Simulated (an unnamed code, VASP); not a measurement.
## Two plane-wave programs on TaTe

```
Ta Te
1.0
     3.42009    0.00000    0.00000
     0.00000    3.42009    0.00000
     0.00000    0.00000    3.42009
Ta Te
1 1
Direct
  0.50000 0.50000 0.50000
  0.00000 0.00000 0.00000
```

Alike in both runs: task relaxation of cell and atoms; functional B3LYP; k mesh 4 × 4 × 4; occupations fermi-dirac, width 0.05 eV; no spin polarisation.

```csv
,VASP,unnamed code
version,VASP 6.6.1,unnamed code
potentials or method,"VASP PAW PBE potentials, release 64 (Ta_pv, Te)",unnamed-code PAW
plane-wave cutoff (eV),600,420
valence electrons in the cell,17,29
```

```tsv
	VASP	unnamed code	unnamed code less VASP
gap on the k mesh at the Fermi level, each at its own relaxed structure (eV)	none	none	-
relaxed volume (Å³/atom)	20.50	20.51	+0.018
relaxed length of the cell vector where the two differ most in proportion (Å)	3.448	3.449	+0.0010
```

VASP's potentials were made for PBE, not for B3LYP. A gap of «none» marks a metal or a gap that the smearing closes. VASP's potentials hold 17 valence electrons a cell and the unnamed code's 29, so a difference there can come from the potentials and not from the codes.

The k mesh is coarse, so the values compare programs but aren't converged. Neither program's run includes spin-orbit coupling. Noted on the unnamed code's run: the plane-wave basis is chosen anew once the cell has moved, so the energies of steps on either side of that aren't comparable.

Run times:

- unnamed code: 96 s of wall time on 1 NVIDIA H100 GPU, with 2 threads of an AMD EPYC 7R13 (Zen 3).

Each run was timed once on a shared host, so it is rough. The unnamed code's time covers its whole relaxation, of 5 steps. The unnamed code was a development build. These times show the scale of the cost.
